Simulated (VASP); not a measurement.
System: CdI2, a slab with vacuum.

```
I Cd
1.0
     4.24400    0.00000    0.00000
    -2.12200    3.67541    0.00000
     0.00000    0.00000   25.27753
I Cd
4 2
Cartesian
  0.0000 2.4503 17.5504
  2.1220 1.2251 14.1932
  0.0000 2.4503 11.0843
  2.1220 1.2251 7.7272
  0.0000 0.0000 15.8700
  0.0000 0.0000 9.4075
```

Base run:

- Program: VASP 6.6.1
- Functional: PBEsol
- Potentials or basis: VASP PAW PBE potentials, release 64 (I, Cd)
- Cutoff: 400 eV
- k mesh: 6 × 6 × 1
- Occupations: fermi-dirac, width 0.02 eV
- Spin: no spin polarisation

Its results: band gap on the k mesh 2.07 eV (least direct gap 2.24 eV); largest force 0.172 eV/Å.

The run is repeated on the same cell with these changes: electric field (ev/å) from -0.4 eV/Å to -0.05 eV/Å; further incar settings from ALGO = Normal; EDIFF = 1e-06; NBANDS = 35; NELMDL = -8; EFIELD = -0.4 to ALGO = Normal; EDIFF = 1e-06; NBANDS = 35; NELMDL = -8; EFIELD = -0.05. What comes out?

Band gap on the k mesh 2.38 eV (least direct gap 2.52 eV); largest force 0.101 eV/Å.

Caveats: the PAW data sets were made with another functional, which shifts forces and pressure a little; spin-orbit coupling is left out, which moves the levels of the heavy elements.

A k mesh can miss the band edges.

Run times: of two timed runs behind this (PBEsol single point; inputs of 6 atoms), the shorter took 3.5 min of wall time and the longer 4 min, on one MPI rank of AMD EPYC 7R43 (Zen 3). Launch command: `mpirun -np 1 vasp_std > vasp.out`. The hosts were shared with other jobs, which can slow a run.
